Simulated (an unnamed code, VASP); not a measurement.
**One calculation of MgS, two programs**

The input POSCAR:

```
MgS
1.0
    0.0000000000      2.6015179362      2.6015179362
    2.6015179362      0.0000000000      2.6015179362
    2.6015179362      2.6015179362      0.0000000000
Mg S
1 1
Direct
    0.0000000000      0.0000000000      0.0000000000
    0.5000000000      0.5000000000      0.5000000000
```

INCAR.step1

```
PREC     = Accurate       # precision mode
ENCUT    = 520            # plane-wave cutoff, eV
EDIFF    = 1E-5           # SCF threshold, eV
ISMEAR   = 0              # smearing method
SIGMA    = 0.01           # smearing width, eV
LREAL    = False          # projectors in reciprocal space
LASPH    = True           # aspherical terms in the spheres
NELM     = 100            # most SCF steps
ALGO     = Normal         # electronic algorithm
ISIF     = 2              # what is computed and relaxed
LWAVE    = True           # write WAVECAR
LCHARG   = False          # write CHGCAR
NBANDS   = 11             # bands
GGA      = PE             # functional
```

The input INCAR.step2:

```
PREC     = Accurate       # precision mode
ENCUT    = 520            # plane-wave cutoff, eV
EDIFF    = 1E-6           # SCF threshold, eV
ISMEAR   = 0              # smearing method
SIGMA    = 0.01           # smearing width, eV
LREAL    = False          # projectors in reciprocal space
LASPH    = True           # aspherical terms in the spheres
NELM     = 100            # most SCF steps
ALGO     = Normal         # electronic algorithm
ISIF     = 2              # what is computed and relaxed
LWAVE    = False          # write WAVECAR
LCHARG   = False          # write CHGCAR
GGA      = PE             # functional
LHFCALC  = True           # exact exchange
HFSCREEN = 0.2079         # screening, 1/A
PRECFOCK = Normal       
NBANDS   = 11             # bands
ISTART   = 1
```

Contents of KPOINTS:

```
Automatic mesh
0
Gamma
  6 6 6
```

Input for the unnamed code:

```yaml
crystal:
  lattice:
    - [0.0, 2.6015179362, 2.6015179362]
    - [2.6015179362, 0.0, 2.6015179362]
    - [2.6015179362, 2.6015179362, 0.0]
  atoms:
    - { symbol: Mg, position: [0.0, 0.0, 0.0] }
    - { symbol: S, position: [0.5, 0.5, 0.5] }
kpoints:
  mp_grid: { grid: [6, 6, 6] }
  band_path:
    path:
      - [0.0, 0.0, 0.0]
      - [0.5, 0.0, 0.5]
      - [0.625, 0.25, 0.625]
      - [0.375, 0.375, 0.75]
      - [0.5, 0.5, 0.5]
      - [0.5, 0.25, 0.75]
      - [0.0, 0.5, 0.5]
    npoints: 1
hamiltonian:
  xc: hse06
scf:
  occupations: { method: fixed }
  n_extra_bands: 4
output:
  forces: true
  stress: true
  eigenvalues: true
```

Alike in both runs: task single point; functional HSE06; k mesh 6 × 6 × 6; no spin polarisation.

```csv
,VASP,unnamed code
version,VASP 6.6.1,unnamed code
potentials or method,"VASP PAW PBE potentials, release 64 (Mg, S)","plane waves, PAW"
plane-wave cutoff (eV),520,420
occupations,"gaussian, width 0.01 eV",fixed
valence electrons in the cell,8,16
```

The unnamed code gave:

- gap on the k mesh at the Fermi level (eV): 3.80
- pressure (GPa): -0.4

What did VASP give for the same quantities?

gap on the k mesh at the Fermi level (eV): 3.75; pressure (GPa): -0.7.

VASP's potentials hold 8 valence electrons a cell and the unnamed code's 16, so a difference there can come from the potentials and not from the codes. The unnamed code's warnings: stress exchange threshold loose, stress scf threshold loose.

How long it took:

|  | unnamed code | VASP |
| --- | --- | --- |
| wall time | 31 s | not given |
| run on | 2 threads | 1 core |
| processor | Intel Xeon Platinum 8259CL (Skylake/Cascade Lake) | Intel Xeon 6975P-C (Granite Rapids) |
| launch command | `dft run input.yaml --threads 2 --pin off --max-ram 2211MiB --backend cpu --events-out ev --progress --plain --runs-dir out` | `mpirun -np 1 vasp_std > vasp.out` |

Each time is that of a single run on a host shared with other jobs, which can slow it. A run may also have computed things that aren't shown. The unnamed code was a development build. These times show the scale of the cost.
